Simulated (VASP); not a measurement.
Set up this calculation in VASP 6.6.1, as the native input.

* Task: single point
* Functional: PBE
* Potentials or basis: VASP PAW PBE potentials, release 64 (Mn_pv)
* Cutoff: 520 eV
* k mesh: 24 × 24 × 13
* Occupations: fermi-dirac, width 0.1 eV
* Spin: no spin polarisation
* Dipole correction: no
* Further INCAR settings: ALGO = Normal; EDIFF = 1e-07; NBANDS = 20

The structure of Mn lies in POSCAR:

```
Mn
1.0
    2.3799132626      0.0000000000      0.0000000000
   -1.1899566313      2.0610653442      0.0000000000
    0.0000000000      0.0000000000      3.8460235042
Mn
2
Direct
    0.3333333333      0.6666666667      0.2500000000
    0.6666666667      0.3333333333      0.7500000000
```

This isn't the form of Mn at room conditions, which is a 58-atom cubic cell.

One way to write it, as run:

INCAR

```
PREC = Accurate
ENCUT = 520
EDIFF = 1E-7
ISMEAR = -1
SIGMA = 0.1
LREAL = False
LASPH = True
NELM = 60
ALGO = Normal
ISIF = 2
LWAVE = False
LCHARG = False
GGA = PE
NBANDS = 20
```

KPOINTS

```
regular mesh
0
Gamma
  24 24 13
```

Potentials or basis: VASP PAW PBE potentials, release 64 (Mn_pv).

The run is started by

```sh
$ cat potpaw_PBE.64/Mn_pv/POTCAR > POTCAR
$ mpirun -np 1 vasp_std > vasp.out
```

Results of the run:

```yaml
Pressure: 47.3 GPa
Band_gap_on_the_k_mesh: zero (bands 13 and 14 overlap by 2.53 eV)
```

Caveat: the cell stands under pressure; the run has no spin polarisation.

Run time: 59 s on 1 thread of Intel(R) Xeon(R) 6975P-C (Granite Rapids), on a shared host, peak memory 0.24 GiB.
